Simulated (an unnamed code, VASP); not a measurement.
One calculation of Ga3Bi2P, two programs

File INCAR:

```
SYSTEM = Ga3Bi2P
PREC = Accurate
ENCUT = 520
EDIFF = 1E-7
ISMEAR = -1
SIGMA = 0.02
LREAL = .False.
LASPH = .True.
NELM = 80
ALGO = Normal
ISIF = 2
LWAVE = .False.
LCHARG = .False.
GGA = PE
NBANDS = 46
```

File KPOINTS:

```
regular mesh
0
Gamma
  8 8 8
  0 0 0
```

Contents of POSCAR:

```
Ga3Bi2P
1.0
   -2.1156959128      2.1156959128      9.0837104045
    2.1156959128     -2.1156959128      9.0837104045
    2.1156959128      2.1156959128     -9.0837104045
P Ga Bi
1 3 2
Direct
    0.0000000000      0.0000000000      0.0000000000
    0.5685181635      0.0685181635      0.5000000000
    0.2500000000      0.7500000000      0.5000000000
    0.9314818365      0.4314818365      0.5000000000
    0.6595784801      0.6595784801      0.0000000000
    0.3404215199      0.3404215199      0.0000000000
```

Input for the unnamed code:

```yaml
crystal:
  lattice:
    - [-2.1156959128, 2.1156959128, 9.0837104045]
    - [2.1156959128, -2.1156959128, 9.0837104045]
    - [2.1156959128, 2.1156959128, -9.0837104045]
  atoms:
    - { symbol: P, position: [0.0, 0.0, 0.0] }
    - { symbol: Ga, position: [0.5685181635, 0.0685181635, 0.5] }
    - { symbol: Bi, position: [0.6595784801, 0.6595784801, 0.0] }
    - { symbol: Ga, position: [0.25, 0.75, 0.5] }
    - { symbol: Bi, position: [0.3404215199, 0.3404215199, 0.0] }
    - { symbol: Ga, position: [0.9314818365, 0.4314818365, 0.5] }
kpoints:
  mp_grid: { grid: [8, 8, 8] }
hamiltonian:
  xc: pbe
scf:
  occupations: { method: fermi_dirac, width: 0.02 }
  n_extra_bands: 5
output:
  forces: true
  stress: true
  eigenvalues: true
```

Alike in both runs: task single point; functional PBE; k mesh 8 × 8 × 8; occupations fermi-dirac, width 0.02 eV; no spin polarisation.

```csv
,VASP,unnamed code
version,VASP 6.6.1,unnamed code
potentials or method,"VASP PAW PBE potentials, release 64 (P, Ga_d, Bi_d)","plane waves, PAW"
plane-wave cutoff (eV),520,420
valence electrons in the cell,74,74
```

The unnamed code gave:

- pressure (GPa): 3.2
- rms of the force components (eV/Å): 0.022

Which values does VASP return?

Pressure (GPa): 3.2; rms of the force components (eV/Å): 0.023.

With one functional, cell and mesh, what is left measures potentials, basis and numerics.

Neither program's run includes spin-orbit coupling.

Run times:

|  | unnamed code | VASP |
| --- | --- | --- |
| wall time | 21 s | not given |
| run on | 2 threads | 1 core |
| processor | Arm Neoverse V1 | Intel Xeon Platinum 8559C (Emerald Rapids) |
| launch command | `dft run input.yaml --threads 2 --pin off --max-ram 3686MiB --backend cpu --events-out ev --progress --plain --runs-dir out` | `mpirun -np 1 vasp_std > vasp.out` |

Each run was timed once on a host shared with other jobs, which can slow it. A time includes anything else that the run computed. The unnamed code was a development build.
